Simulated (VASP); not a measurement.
# WS2 (Tungstenite) (P6_3/mmc) in VASP: settings compared

WS2 (Tungstenite) is run at these levels: revPBE+D3(BJ), PBE+U, PBEsol; tasks: single point, relaxation of cell and atoms.

All numbers are computed with VASP 6.6.1; they aren't measurements. Logs are shortened: lines on timing, memory, paths and dates and some standing lists are left out, and cuts for length are marked.

**1. The cell of the first run**

Symmetry: P6_3/mmc, No. 194, hexagonal system. Conventional cell: a = 3.135 Å, b = 3.135 Å, c = 11.769 Å, α = 90.00°, β = 90.00°, γ = 120.00°. Within 3.2 Å of W (site symmetry -6m2) lie 6 S at 2.40 Å and 6 W at 3.13 Å. S (site symmetry 3m) has 3 W at 2.40 Å and 7 S at 3.13 to 3.16 Å within 3.2 Å.

**2. Single point, revPBE+D3(BJ)**

INCAR

```
SYSTEM = WS2
  ALGO = Normal
  EDIFF = 1E-7
  ENCUT = 520
  GGA = RE
  ISIF = 2
  ISMEAR = -1
  IVDW = 12
  LASPH = .True.
  LCHARG = .False.
  LREAL = .False.
  LWAVE = .False.
  NBANDS = 35
  NELM = 100
  PREC = Accurate
  SIGMA = 0.05
```

KPOINTS

```
k-points
0
Gamma
  10 10 3
  0 0 0
```

POSCAR

```
WS2
1.0
    3.1349487557      0.0000000000      0.0000000000
   -1.5674743779      2.7149452620      0.0000000000
    0.0000000000      0.0000000000     11.7689626684
W S
2 4
Direct
    0.6666666667      0.3333333333      0.7500000000
    0.3333333333      0.6666666667      0.2500000000
    0.6666666667      0.3333333333      0.3840938601
    0.3333333333      0.6666666667      0.8840938601
    0.6666666667      0.3333333333      0.1159061399
    0.3333333333      0.6666666667      0.6159061399
```

Potentials or basis: VASP PAW PBE potentials, release 64 (W_sv, S).

The run is started by

```sh
cat potpaw_PBE.64/W_sv/POTCAR potpaw_PBE.64/S/POTCAR > POTCAR
mpirun -np 1 vasp_std > vasp.out
```

OUTCAR:

```text
SYSTEM = WS2
   EDIFF = 1E-7
   ENCUT = 520
   GGA = RE
   ISIF = 2
   ISMEAR = -1
   IVDW = 12
   LASPH = .True.
   LREAL = .False.
   NELM = 100
   PREC = Accurate
 IVDW          = 12

 ion  position               nearest neighbor table
   1  0.667  0.333  0.750-   4 2.40   6 2.40   4 2.40   6 2.40   4 2.40   6 2.40
   2  0.333  0.667  0.250-   3 2.40   5 2.40   3 2.40   5 2.40   3 2.40   5 2.40
   3  0.667  0.333  0.384-   2 2.40   2 2.40   2 2.40
   4  0.333  0.667  0.884-   1 2.40   1 2.40   1 2.40
   5  0.667  0.333  0.116-   2 2.40   2 2.40   2 2.40
   6  0.333  0.667  0.616-   1 2.40   1 2.40   1 2.40

  LATTYP: Found a hexagonal cell.
 ALAT       =     3.1349487557
 C/A-ratio  =     3.7541164419

  Lattice vectors:

 A1 = (   3.1349487557,   0.0000000000,   0.0000000000)
 A2 = (  -1.5674743779,   2.7149452620,   0.0000000000)
 A3 = (   0.0000000000,   0.0000000000,  11.7689626684)

Analysis of symmetry for initial positions (statically):
=====================================================================
 Subroutine PRICEL returns:
 Original cell was already a primitive cell.

 Routine SETGRP: Setting up the symmetry group for a
 hexagonal supercell.

 Subroutine GETGRP returns: Found 24 space group operations
 (whereof 12 operations were pure point group operations)
 out of a pool of 24 trial point group operations.

The static configuration has the point symmetry D_3d.
 The point group associated with its full space group is D_6h.

Analysis of symmetry for dynamics (positions and initial velocities):
=====================================================================
 Subroutine PRICEL returns:
 Original cell was already a primitive cell.

 Routine SETGRP: Setting up the symmetry group for a
 hexagonal supercell.

 Subroutine GETGRP returns: Found 24 space group operations
 (whereof 12 operations were pure point group operations)
 out of a pool of 24 trial point group operations.

The dynamic configuration has the point symmetry D_3d.
 The point group associated with its full space group is D_6h.

 Subroutine INISYM returns: Found 24 space group operations
 (whereof 12 operations are pure point group operations),
 and found     1 'primitive' translations

----------------------------------------------------------------------------------------

                                     Primitive cell

  volume of cell :     100.1682

  direct lattice vectors                    reciprocal lattice vectors
     3.134948756  0.000000000  0.000000000     0.318984480  0.184165776  0.000000000
    -1.567474378  2.714945262  0.000000000     0.000000000  0.368331551  0.000000000
     0.000000000  0.000000000 11.768962668     0.000000000  0.000000000  0.084969256

  length of vectors
     3.134948756  3.134948756 11.768962668     0.368331551  0.368331551  0.084969256

  position of ions in fractional coordinates (direct lattice)
     0.666666667  0.333333333  0.750000000
     0.333333333  0.666666667  0.250000000
     0.666666667  0.333333333  0.384093860
     0.333333333  0.666666667  0.884093860
     0.666666667  0.333333333  0.115906140
     0.333333333  0.666666667  0.615906140

  ion indices of the primitive-cell ions
   primitive index   ion index
                 1           1
                 2           2
                 3           3
                 4           4
                 5           5
                 6           6

----------------------------------------------------------------------------------------

 KPOINTS: k-points

Automatic generation of k-mesh.
 Grid dimensions read from file:
 generate k-points for:   10   10    3

 Generating k-lattice:

  Cartesian coordinates                     Fractional coordinates (reciprocal lattice)
     0.031898448  0.018416578  0.000000000     0.100000000  0.000000000  0.000000000
     0.000000000  0.036833155  0.000000000     0.000000000  0.100000000  0.000000000
     0.000000000  0.000000000  0.028323085     0.000000000  0.000000000  0.333333333

  Length of vectors
     0.036833155  0.036833155  0.028323085

  Shift w.r.t. Gamma in fractional coordinates (k-lattice)
     0.000000000  0.000000000  0.000000000

 Subroutine IBZKPT returns following result:
 ===========================================

 Found     28 irreducible k-points:

 Following reciprocal coordinates:
            Coordinates               Weight
  0.000000  0.000000  0.000000      1.000000
  0.100000 -0.000000  0.000000      6.000000
  0.200000 -0.000000  0.000000      6.000000
  0.300000 -0.000000  0.000000      6.000000
  0.400000 -0.000000  0.000000      6.000000
  0.500000 -0.000000  0.000000      3.000000
[... 16 lines left out ...]
  0.300000  0.100000  0.333333     24.000000
  0.400000  0.100000  0.333333     24.000000
 [... further k-points ...]
   k-points           NKPTS =     28   k-points in BZ     NKDIM =     28   number of bands    NBANDS=     35
   number of dos      NEDOS =    301   number of ions     NIONS =      6
   total plane-waves  NPLWV =  51840
   dimension x,y,z NGX =    24 NGY =   24 NGZ =   90
   dimension x,y,z NGXF=    48 NGYF=   48 NGZF=  180
   ions per type =               2   4
   NGX,Y,Z   is equivalent  to a cutoff of  12.73, 12.73, 12.71 a.u.
   NGXF,Y,Z  is equivalent  to a cutoff of  25.45, 25.45, 25.43 a.u.
 SYSTEM =  WS2
   PREC   = accura    normal or accurate (medium, high low for compatibility)
   ISTART =      0    job   : 0-new  1-cont  2-samecut
   ICHARG =      2    charge: 1-file 2-atom 10-const
   ISPIN  =      1    spin polarized calculation?
   LNONCOLLINEAR =      F non collinear calculations
   LSORBIT =      F    spin-orbit coupling
   LASPH  =      T    aspherical Exc in radial PAW
   ENCUT  =  520.0 eV  38.22 Ry    6.18 a.u.   5.83  5.83 21.88*2*pi/ulx,y,z
   NELM   =    100;   NELMIN=  2; NELMDL= -5     # of ELM steps
   EDIFF  = 0.1E-06   stopping-criterion for ELM
   LREAL  =      F    real-space projection
   EDIFFG = 0.1E-05   stopping-criterion for IOM
   NSW    =      0    number of steps for IOM
   IBRION =     -1    ionic relax: 0-MD 1-quasi-New 2-CG
   NFREE  =      0    steps in history (QN), initial steepest desc. (CG)
   ISIF   =      2    stress and relaxation
   ISYM   =      2    0-nonsym 1-usesym 2-fastsym
   POTIM  = 0.5000    time-step for ionic-motion
   TEBEG  =    0.0;   TEEND  =   0.0 temperature during run
   PSTRESS=    0.0 pullay stress
   NELECT =      52.0000    total number of electrons
   NUPDOWN=      -1.0000    fix difference up-down
   EMIN   =  10.00;   EMAX   =-10.00  energy-range for DOS
   EFERMI =   0.00;   METHOD = LEGACY
   ISMEAR =    -1;   SIGMA  =   0.05  broadening in eV -4-tet -1-fermi 0-gaus
   EFERMI_NEDOS =   21; number of points for ismear=-14 and -15
   IALGO  =     38    algorithm
   IMIX   =      4    mixing-type and parameters
     AMIX     =   0.40;   BMIX     =  1.00
     AMIX_MAG =   1.60;   BMIX_MAG =  1.00
  volume/ion in A,a.u.               =      16.69       112.66
  Fermi-wavevector in a.u.,A,eV,Ry     =   1.315728  2.486365 23.553584  1.731140
  Thomas-Fermi vector in A             =   2.445890
   LORBIT       =      0    0 simple, 1 ext, 2 COOP (PROOUT), +10 PAW based schemes
   GGA     = RE    functional components
   LHFCALC =     F    Hartree Fock is set to
   AEXX    =    0.0000 exact exchange contribution
   IVDW    =    12    specifies the selected vdW correction
   LEPSILON=     F    determine dielectric tensor
   LRPA    =     F    only Hartree local field effects (RPA)
 non-spin polarized calculation
  energy-cutoff  :      520.00
  volume of cell :      100.17
 maximum number of plane-waves:      2722
 NGX is ok and might be reduce to    24
   NGX = 11   NGY = 11   NGZ = 43

 number of electron      51.9999997 magnetization

 Free energy of the ion-electron system (eV)
  ---------------------------------------------------
  ext. energy  EPLUGINS =         0.00000000
  ---------------------------------------------------
  free energy    TOTEN  =       -44.75164996 eV

  energy without entropy =      -44.75164446  energy(sigma->0) =      -44.75164721

 E-fermi :   8.8223     XC(G=0): -11.2787

 val. band max:        8.4609053148   @ k =   0.0000   0.0000   0.0000
 cond. band min:       9.2819061983   @ k =   0.2000   0.2000   0.0000
 fundamental gap:      0.8210008835
 Fermi energy:         8.8223270941

 k-point     1 :       0.0000    0.0000    0.0000
  band No.  band energies     occupation
      1     -66.2780      2.00000
      2     -66.2780      2.00000
      3     -30.5463      2.00000
      4     -30.5461      2.00000
      5     -30.3510      2.00000
      6     -30.3510      2.00000
[... 27 lines left out ...]
     34      10.9434      0.00000
     35      13.2919      0.00000

 k-point     2 :       0.1000   -0.0000    0.0000
  band No.  band energies     occupation
      1     -66.2760      2.00000
      2     -66.2760      2.00000
      3     -30.5394      2.00000
      4     -30.5393      2.00000
      5     -30.3890      2.00000
      6     -30.3890      2.00000
[... 27 lines left out ...]
     34      11.0236      0.00000
     35      14.0522      0.00000

 k-point     3 :       0.2000   -0.0000    0.0000
  band No.  band energies     occupation
      1     -66.2708      2.00000
      2     -66.2708      2.00000
      3     -30.5213      2.00000
      4     -30.5212      2.00000
      5     -30.4874      2.00000
      6     -30.4874      2.00000
[... 27 lines left out ...]
     34      11.7414      0.00000
     35      15.1867      0.00000
[... 723 lines left out ...]
 k-point    23 :       0.3000    0.1000    0.3333
  band No.  band energies     occupation
      1     -66.2608      2.00000
      2     -66.2608      2.00000
      3     -30.6566      2.00000
      4     -30.6566      2.00000
      5     -30.4863      2.00000
      6     -30.4862      2.00000
[... 27 lines left out ...]
     34      12.7012      0.00000
     35      14.2635      0.00000

 k-point    24 :       0.4000    0.1000    0.3333
  band No.  band energies     occupation
      1     -66.2573      2.00000
      2     -66.2572      2.00000
      3     -30.7176      2.00000
      4     -30.7176      2.00000
      5     -30.4736      2.00000
      6     -30.4736      2.00000
[... 27 lines left out ...]
     34      12.5100      0.00000
     35      13.4435      0.00000

 [... further k-points ...]

------------------------ aborting loop because EDIFF is reached ----------------------------------------

 Edisp (eV)   -5.29073

 E8    (eV) :    -3.6378

  FORCE on cell =-STRESS in cart. coord.  units (eV):
  Direction    XX          YY          ZZ          XY          YZ          ZX
  --------------------------------------------------------------------------------------
  -------------------------------------------------------------------------------------
  Total      -0.07067    -0.07067    -0.08433     0.00000     0.00000     0.00000
  in kB      -1.13033    -1.13033    -1.34888     0.00000     0.00000     0.00000
  external pressure =       -1.20 kB  Pullay stress =        0.00 kB

 VOLUME and BASIS-vectors are now :
 -----------------------------------------------------------------------------
  energy-cutoff  :      520.00
  volume of cell :      100.17
      direct lattice vectors                 reciprocal lattice vectors
     3.134948756  0.000000000  0.000000000     0.318984480  0.184165776  0.000000000
    -1.567474378  2.714945262  0.000000000     0.000000000  0.368331551  0.000000000
     0.000000000  0.000000000 11.768962668     0.000000000  0.000000000  0.084969256

 POSITION                                       TOTAL-FORCE (eV/Angst)
 -----------------------------------------------------------------------------------
      1.56747      0.90498      8.82672        -0.000000      0.000000     -0.000000
     -0.00000      1.80996      2.94224         0.000000      0.000000     -0.000000
      1.56747      0.90498      4.52039        -0.000000      0.000000     -0.006498
     -0.00000      1.80996     10.40487         0.000000     -0.000000     -0.006498
      1.56747      0.90498      1.36410        -0.000000      0.000000      0.006498
     -0.00000      1.80996      7.24858        -0.000000     -0.000000      0.006498
 -----------------------------------------------------------------------------------
    total drift:                               -0.000000      0.000000     -0.000000

  FREE ENERGIE OF THE ION-ELECTRON SYSTEM (eV)
  ---------------------------------------------------
  free  energy   TOTEN  =       -50.0423762814 eV

  energy  without entropy=      -50.0423707850  energy(sigma->0) =      -50.04237353
```

Wall time 62 s (1 thread of Intel Xeon Platinum 8488C (Sapphire Rapids), shared host); peak memory 0.26 GiB.

What came out:

| Item | Value |
| --- | --- |
| Free energy | -50.0424 eV |
| Pressure | -0.1 GPa |
| Largest force | 0.006 eV/Å |
| Band gap on the k mesh | 0.82 eV, indirect (least direct gap 2.14 eV) |
| Dispersion energy per atom | -0.882 eV |

Forces on the atoms (eV/Å):
```
W    0.000  0.000  0.000
W    0.000  0.000  0.000
S    0.000  0.000 -0.006
S    0.000  0.000 -0.006
S    0.000  0.000  0.006
S    0.000  0.000  0.006
```

Caveat: the PAW data sets were made with another functional, which shifts forces and pressure a little; spin-orbit coupling is left out, which moves the levels of the heavy elements.

(Continued in part 2 of 2.)
